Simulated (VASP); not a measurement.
A run of VASP 6.6.1 is set up as follows.

The input INCAR:

```
SYSTEM = AlAs
PREC = Accurate
ENCUT = 400
EDIFF = 1E-6
ISMEAR = 0
SIGMA = 0.05
LREAL = .False.
LASPH = .True.
NELM = 120
ALGO = Normal
ISIF = 2
LWAVE = .False.
LCHARG = .False.
LDIPOL = .True.
IDIPOL = 3
DIPOL = 0.5 0.5 0.366
GGA = PE
IVDW = 12
NBANDS = 16
GGA_COMPAT = .False.
NELMDL = -8
```

KPOINTS

```
regular mesh
0
Gamma
  9 9 1
  0 0 0
```

File POSCAR:

```
AlAs
1.0
    4.0381638309      0.0000000000      0.0000000000
   -2.0190819154      3.4971524622      0.0000000000
    0.0000000000      0.0000000000     18.4172773539
Al As
2 2
Direct
    0.3333333333      0.6666666667      0.2692384212
    0.2222222222      1.1111111111      0.4879807792
    0.6666666667      0.3333333333      0.2443357894
    0.5555555556      0.7777777778      0.4630781474
```

Potentials or basis: VASP PAW PBE potentials, release 64 (Al, As).

Launch:

```bash
$ cat potpaw_PBE.64/Al/POTCAR potpaw_PBE.64/As/POTCAR > POTCAR
$ mpirun -np 1 vasp_std > vasp.out
```

(1) Estimate the band gap on the k mesh.

(2) Estimate the dispersion energy per atom.

Answers

(1) 0.88 eV (least direct gap 1.11 eV).

(2) -0.184 eV.

Caveat: the cell differs from its parent crystal (layers slid over each other).

Cost: the PBE+D3(BJ) single point behind this (4 atoms in its input) needed 51 s on one MPI rank of Intel Xeon 6975P-C (Granite Rapids). The host was shared, so the time is rough.
